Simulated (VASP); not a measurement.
# Mg2Si3N (P-6m2) in VASP: a series of runs

Mg2Si3N is run at these levels: PBE; tasks: single point.

All numbers are computed with VASP 6.6.1; they aren't measurements. Logs are shortened: lines on timing, memory, paths and dates and some standing lists are left out, and cuts for length are marked.

## 1. The cell of the first run

Symmetry: P-6m2, No. 187, hexagonal system. Conventional cell: a = 3.873 Å, b = 3.873 Å, c = 7.502 Å, α = 90.00°, β = 90.00°, γ = 120.00°. Mg (site symmetry 3m) has 3 N at 2.83 Å and 9 Si at 2.83 to 3.01 Å and 1 Mg at 3.46 Å within 3.7 Å. Si (site symmetry -6m2) has 3 Si at 2.24 Å and 6 Mg at 3.01 Å within 3.1 Å. Within 3.0 Å of Si (site symmetry -6m2) lie 3 N at 2.24 Å and 6 Mg at 2.83 Å. Si (site symmetry -6m2) has 3 Si at 2.24 Å and 6 Mg at 3.01 Å within 3.1 Å. Within 3.0 Å of N (site symmetry -6m2) lie 3 Si at 2.24 Å and 6 Mg at 2.83 Å.

The cell was built from a structure type or drawn by symmetry, and may not be a known phase.

## 2. Single point, PBE

Contents of INCAR:

```
PREC = Accurate
ENCUT = 600
EDIFF = 1E-6
ISMEAR = 0
SIGMA = 0.2
LREAL = F
LASPH = T
NELM = 120
ALGO = Normal
ISIF = 2
LWAVE = F
LCHARG = F
GGA = PE
NBANDS = 20
GGA_COMPAT = F
```

Contents of KPOINTS:

```
regular mesh
0
Gamma
  5 5 2
```

Contents of POSCAR:

```
Mg2Si3N
1.0
    3.8725876827      0.0000000000      0.0000000000
   -1.9362938413      3.3537593116      0.0000000000
    0.0000000000      0.0000000000      7.5023312324
Mg Si N
2 3 1
Direct
    0.6666666667      0.3333333333      0.2307314006
    0.6666666667      0.3333333333      0.7692685994
    0.0000000000      0.0000000000      0.5000000000
    0.3333333333      0.6666666667      0.0000000000
    0.3333333333      0.6666666667      0.5000000000
    0.0000000000      0.0000000000      0.0000000000
```

Potentials or basis: VASP PAW PBE potentials, release 64 (Mg, Si, N).

Started as:

```bash
cat potpaw_PBE.64/Mg/POTCAR potpaw_PBE.64/Si/POTCAR potpaw_PBE.64/N/POTCAR > POTCAR
mpirun -np 1 vasp_std > vasp.out
```

OUTCAR:

```text
PREC = Accurate
   ENCUT = 600
   EDIFF = 1E-6
   ISMEAR = 0
   LREAL = F
   LASPH = T
   NELM = 120
   ISIF = 2
   GGA = PE

 ion  position               nearest neighbor table
   1  0.667  0.333  0.231-   4 2.83   4 2.83   4 2.83   3 3.01   5 3.01   5 3.01   3 3.01   3 3.01
                             5 3.01   2 3.46
   2  0.667  0.333  0.769-   4 2.83   4 2.83   4 2.83   3 3.01   5 3.01   5 3.01   3 3.01   3 3.01
                             5 3.01   1 3.46
   3  0.000  0.000  0.500-   5 2.24   5 2.24   5 2.24   1 3.01   2 3.01   2 3.01   1 3.01   2 3.01
                             1 3.01
   4  0.333  0.667  0.000-   6 2.24   6 2.24   6 2.24   1 2.83   2 2.83   1 2.83   2 2.83   1 2.83
                             2 2.83
   5  0.333  0.667  0.500-   3 2.24   3 2.24   3 2.24   1 3.01   2 3.01   1 3.01   2 3.01   1 3.01
                             2 3.01
   6  0.000  0.000  0.000-   4 2.24   4 2.24   4 2.24

  LATTYP: Found a hexagonal cell.
 ALAT       =     3.8725876827
 C/A-ratio  =     1.9372915082

  Lattice vectors:

 A1 = (   3.8725876827,   0.0000000000,   0.0000000000)
 A2 = (  -1.9362938413,   3.3537593116,   0.0000000000)
 A3 = (   0.0000000000,   0.0000000000,   7.5023312324)

Analysis of symmetry for initial positions (statically):
=====================================================================
 Subroutine PRICEL returns:
 Original cell was already a primitive cell.

 Routine SETGRP: Setting up the symmetry group for a
 hexagonal supercell.

 Subroutine GETGRP returns: Found 12 space group operations
 (whereof 12 operations were pure point group operations)
 out of a pool of 24 trial point group operations.

The static configuration has the point symmetry D_3h.

Analysis of symmetry for dynamics (positions and initial velocities):
=====================================================================
 Subroutine PRICEL returns:
 Original cell was already a primitive cell.

 Routine SETGRP: Setting up the symmetry group for a
 hexagonal supercell.

 Subroutine GETGRP returns: Found 12 space group operations
 (whereof 12 operations were pure point group operations)
 out of a pool of 24 trial point group operations.

The dynamic configuration has the point symmetry D_3h.

 Subroutine INISYM returns: Found 12 space group operations
 (whereof 12 operations are pure point group operations),
 and found     1 'primitive' translations

[... 89 lines left out ...]
   EDIFFG = 0.1E-04   stopping-criterion for IOM
   NSW    =      0    number of steps for IOM
   IBRION =     -1    ionic relax: 0-MD 1-quasi-New 2-CG
   NFREE  =      0    steps in history (QN), initial steepest desc. (CG)
   ISIF   =      2    stress and relaxation
   ISYM   =      2    0-nonsym 1-usesym 2-fastsym
   POTIM  = 0.5000    time-step for ionic-motion
   TEBEG  =    0.0;   TEEND  =   0.0 temperature during run
   PSTRESS=    0.0 pullay stress
   NELECT =      21.0000    total number of electrons
   NUPDOWN=      -1.0000    fix difference up-down
   EMIN   =  10.00;   EMAX   =-10.00  energy-range for DOS
   EFERMI =   0.00;   METHOD = LEGACY
   ISMEAR =     0;   SIGMA  =   0.20  broadening in eV -4-tet -1-fermi 0-gaus
   EFERMI_NEDOS =   21; number of points for ismear=-14 and -15
   IALGO  =     38    algorithm
   IMIX   =      4    mixing-type and parameters
     AMIX     =   0.40;   BMIX     =  1.00
     AMIX_MAG =   1.60;   BMIX_MAG =  1.00
  volume/ion in A,a.u.               =      16.24       109.59
  Fermi-wavevector in a.u.,A,eV,Ry     =   0.981533  1.854828 13.107942  0.963407
  Thomas-Fermi vector in A             =   2.112547
   LORBIT       =      0    0 simple, 1 ext, 2 COOP (PROOUT), +10 PAW based schemes
   GGA     = PE    functional components
   LHFCALC =     F    Hartree Fock is set to
   AEXX    =    0.0000 exact exchange contribution
   IVDW    =     0    specifies the selected vdW correction
   LEPSILON=     F    determine dielectric tensor
   LRPA    =     F    only Hartree local field effects (RPA)
 non-spin polarized calculation
 Gauss-broadening in eV      SIGMA  =   0.20
  energy-cutoff  :      600.00
  volume of cell :       97.44
 maximum number of plane-waves:      3275
 NGX is ok and might be reduce to    32
   NGX = 15   NGY = 15   NGZ = 29

 number of electron      21.0000001 magnetization

 Free energy of the ion-electron system (eV)
  ---------------------------------------------------
  ext. energy  EPLUGINS =         0.00000000
  ---------------------------------------------------
  free energy    TOTEN  =       -24.96665880 eV

  energy without entropy =      -24.93460422  energy(sigma->0) =      -24.95063151

 E-fermi :   6.1508     XC(G=0):  -9.9166

 val. band max:        6.0709063181   @ k =   0.2000   0.2000   0.5000
 cond. band min:       6.3588122021   @ k =   0.4000   0.2000   0.0000
 fundamental gap:      0.2879058840
 Fermi energy:         6.1508166272

 k-point     1 :       0.0000    0.0000    0.0000
  band No.  band energies     occupation
      1      -8.8526      2.00000
      2      -6.2699      2.00000
      3      -0.6239      2.00000
      4       0.7496      2.00000
      5       2.4967      2.00000
      6       2.4967      2.00000
[... 219 lines left out ...]
     19      12.4827      0.00000
     20      13.7187      0.00000

------------------------ aborting loop because EDIFF is reached ----------------------------------------

  FORCE on cell =-STRESS in cart. coord.  units (eV):
  Direction    XX          YY          ZZ          XY          YZ          ZX
  --------------------------------------------------------------------------------------
  -------------------------------------------------------------------------------------
  Total       -0.2608717     -0.2608717      0.1612518     -0.0000000      0.0000000      0.0000000
  in kB       -4.2895145     -4.2895145      2.6514638     -0.0000000      0.0000000      0.0000000
  external PRESSURE =      -1.9758551 kB  Pullay stress =       0.0000000 kB

 VOLUME and BASIS-vectors are now :
 -----------------------------------------------------------------------------
  energy-cutoff  :      600.00
  volume of cell :       97.44
      direct lattice vectors                 reciprocal lattice vectors
     3.872587683  0.000000000  0.000000000     0.258225270  0.149086429  0.000000000
    -1.936293841  3.353759312  0.000000000     0.000000000  0.298172858  0.000000000
     0.000000000  0.000000000  7.502331232     0.000000000  0.000000000  0.133291902

 POSITION                                       TOTAL-FORCE (eV/Angst)
 -----------------------------------------------------------------------------------
      1.93629      1.11792      1.73102        -0.000000      0.000000      0.032452
      1.93629      1.11792      5.77131        -0.000000      0.000000     -0.032452
      0.00000      0.00000      3.75117        -0.000000      0.000000      0.000000
     -0.00000      2.23584      0.00000        -0.000000     -0.000000      0.000000
     -0.00000      2.23584      3.75117        -0.000000      0.000000      0.000000
      0.00000      0.00000      0.00000         0.000000      0.000000      0.000000
 -----------------------------------------------------------------------------------
    total drift:                                0.000000     -0.000000     -0.000000

  FREE ENERGIE OF THE ION-ELECTRON SYSTEM (eV)
  ---------------------------------------------------
  free  energy   TOTEN  =       -24.9666587960 eV

  energy  without entropy=      -24.9346042153  energy(sigma->0) =      -24.95063151
```

stdout:

```text
POSCAR found type information on POSCAR MgSiN
 POSCAR found :  3 types and       6 ions
 scaLAPACK will be used
 LDA part: xc-table for (Slater+PW92), standard interpolation
 POSCAR, INCAR and KPOINTS ok, starting setup
 FFT: planning ... GRIDC
 FFT: planning ... GRID_SOFT
 FFT: planning ... GRID
 WAVECAR not read
 entering main loop
```

Run time: 46 s. Hardware: 1 thread of Intel Xeon 8259CL, shared host; peak memory 0.25 GiB.

What came out:

- Free energy: -24.9667 eV
- Pressure: -0.2 GPa
- Largest force: 0.032 eV/Å
- Band gap on the k mesh: zero (an odd number of electrons rules out a gap without spin polarisation)

Forces on the atoms (eV/Å):
```
Mg   0.000  0.000  0.032
Mg   0.000  0.000 -0.032
Si   0.000  0.000  0.000
Si   0.000  0.000  0.000
Si   0.000  0.000  0.000
N    0.000  0.000  0.000
```

Stress tensor (GPa, compression positive):
```
-0.43  0.00  0.00
 0.00 -0.43  0.00
 0.00  0.00  0.27
```

Levels at points of the mesh, in eV from the Fermi level:
```
           k point  band 7  band 8  band 9  band 10  band 11  band 12  band 13  band 14
(0.00, 0.00, 0.00)   -3.00   -2.38   -2.38     0.82     0.91     0.91     1.10     1.58
(0.00, 0.00, 0.50)   -3.64   -2.41   -2.41     0.41     1.05     1.05     1.30     1.49
```

Caveat: the k points lie up to 0.42 Å⁻¹ apart, too coarse for converged energies and pressures of a metal.

## 3. Single point, PBE

This run uses another cell than the first one, of 16.34 Å³/atom.

Contents of INCAR:

```
  ALGO = Normal
  EDIFF = 1E-6
  ENCUT = 600
  GGA = PE
  GGA_COMPAT = False
  ISIF = 2
  ISMEAR = 0
  LASPH = True
  LCHARG = False
  LREAL = False
  LWAVE = False
  NBANDS = 20
  NELM = 120
  PREC = Accurate
  SIGMA = 0.2
```

Contents of KPOINTS:

```
k-points
0
Gamma
  5 5 2
```

Contents of POSCAR:

```
Mg2Si3N
1.0
    3.8681244812      0.0000000000      0.0000000000
   -1.9340622406      3.3498940657      0.0000000000
    0.0000000000      0.0000000000      7.5637902248
Mg Si N
2 3 1
Direct
    0.0000000000      0.0000000000      0.7325698308
    0.0000000000      0.0000000000      0.2674301692
    0.3333333333      0.6666666667      0.0000000000
    0.6666666667      0.3333333333      0.5000000000
    0.6666666667      0.3333333333      0.0000000000
    0.3333333333      0.6666666667      0.5000000000
```

Potentials or basis: VASP PAW PBE potentials, release 64 (Mg, Si, N).

Started as:

```bash
cat potpaw_PBE.64/Mg/POTCAR potpaw_PBE.64/Si/POTCAR potpaw_PBE.64/N/POTCAR > POTCAR
mpirun -np 1 vasp_std > vasp.out
```

OUTCAR:

```text
EDIFF = 1E-6
   ENCUT = 600
   GGA = PE
   ISIF = 2
   ISMEAR = 0
   LASPH = True
   LREAL = False
   NELM = 120
   PREC = Accurate

 ion  position               nearest neighbor table
   1  0.000  0.000  0.733-   4 2.84   4 2.84   4 2.84   5 3.01   3 3.01   3 3.01   5 3.01   5 3.01
                             3 3.01   2 3.52
   2  0.000  0.000  0.267-   4 2.84   4 2.84   4 2.84   5 3.01   3 3.01   3 3.01   5 3.01   5 3.01
                             3 3.01   1 3.52
[... 428 lines left out ...]
  -------------------------------------------------------------------------------------
  Total       -0.2398119     -0.2398119     -0.3063783      0.0000000      0.0000000     -0.0000000
  in kB       -3.9202191     -3.9202191     -5.0083841      0.0000000      0.0000000     -0.0000000
  external PRESSURE =      -4.2829408 kB  Pullay stress =       0.0000000 kB

 VOLUME and BASIS-vectors are now :
 -----------------------------------------------------------------------------
  energy-cutoff  :      600.00
  volume of cell :       98.01
      direct lattice vectors                 reciprocal lattice vectors
     3.868124481  0.000000000  0.000000000     0.258523221  0.149258451  0.000000000
    -1.934062241  3.349894066  0.000000000     0.000000000  0.298516902  0.000000000
     0.000000000  0.000000000  7.563790225     0.000000000  0.000000000  0.132208849

 POSITION                                       TOTAL-FORCE (eV/Angst)
 -----------------------------------------------------------------------------------
      0.00000      0.00000      5.54100        -0.000000     -0.000000     -0.028725
      0.00000      0.00000      2.02279        -0.000000     -0.000000      0.028725
     -0.00000      2.23326      0.00000        -0.000000      0.000000      0.000000
      1.93406      1.11663      3.78190         0.000000     -0.000000      0.000000
      1.93406      1.11663      0.00000        -0.000000     -0.000000      0.000000
     -0.00000      2.23326      3.78190         0.000000     -0.000000      0.000000
 -----------------------------------------------------------------------------------
    total drift:                                0.000000     -0.000000     -0.000000

  FREE ENERGIE OF THE ION-ELECTRON SYSTEM (eV)
  ---------------------------------------------------
  free  energy   TOTEN  =       -24.9668630170 eV

  energy  without entropy=      -24.9332441493  energy(sigma->0) =      -24.95005358
```

OSZICAR:

```text
N       E                     dE             d eps       ncg     rms          rms(c)
DAV:   1     0.559935366744E+02    0.55994E+02   -0.87316E+03   400   0.948E+02
DAV:   2    -0.210165157209E+02   -0.77010E+02   -0.73306E+02   520   0.157E+02
DAV:   3    -0.268354802306E+02   -0.58190E+01   -0.57285E+01   516   0.405E+01
DAV:   4    -0.269063011961E+02   -0.70821E-01   -0.70737E-01   500   0.521E+00
DAV:   5    -0.269070432316E+02   -0.74204E-03   -0.74198E-03   484   0.538E-01    0.888E+00
DAV:   6    -0.255998933428E+02    0.13071E+01   -0.10105E+01   540   0.161E+01    0.630E+00
DAV:   7    -0.250512037119E+02    0.54869E+00   -0.27586E+00   500   0.726E+00    0.295E+00
DAV:   8    -0.249791617722E+02    0.72042E-01   -0.47066E-01   440   0.324E+00    0.103E+00
DAV:   9    -0.249677152570E+02    0.11447E-01   -0.37891E-02   504   0.932E-01    0.258E-01
DAV:  10    -0.249669157020E+02    0.79955E-03   -0.52026E-03   432   0.422E-01    0.938E-02
DAV:  11    -0.249668711428E+02    0.44559E-04   -0.33260E-04   504   0.100E-01    0.576E-02
DAV:  12    -0.249668674765E+02    0.36663E-05   -0.64949E-05   504   0.387E-02    0.160E-02
DAV:  13    -0.249668628686E+02    0.46079E-05   -0.15169E-05   524   0.224E-02    0.310E-03
DAV:  14    -0.249668630170E+02   -0.14844E-06   -0.12827E-06   336   0.593E-03
   1 F= -.24966863E+02 E0= -.24950054E+02  d E =-.336189E-01
```

Wall time 37 s (1 thread of Intel Xeon 8259CL, shared host); peak memory 0.25 GiB.

Results:

```yaml
Free_energy: -24.9669 eV
Pressure: -0.4 GPa
Largest_force: 0.029 eV/Å
Band_gap_on_the_k_mesh: zero (an odd number of electrons rules out a gap without spin polarisation)
```

Forces on the atoms (eV/Å):
```
Mg   0.000  0.000 -0.029
Mg   0.000  0.000  0.029
Si   0.000  0.000  0.000
Si   0.000  0.000  0.000
Si   0.000  0.000  0.000
N    0.000  0.000  0.000
```

Caveat: the k points lie up to 0.42 Å⁻¹ apart, too coarse for converged energies and pressures of a metal.
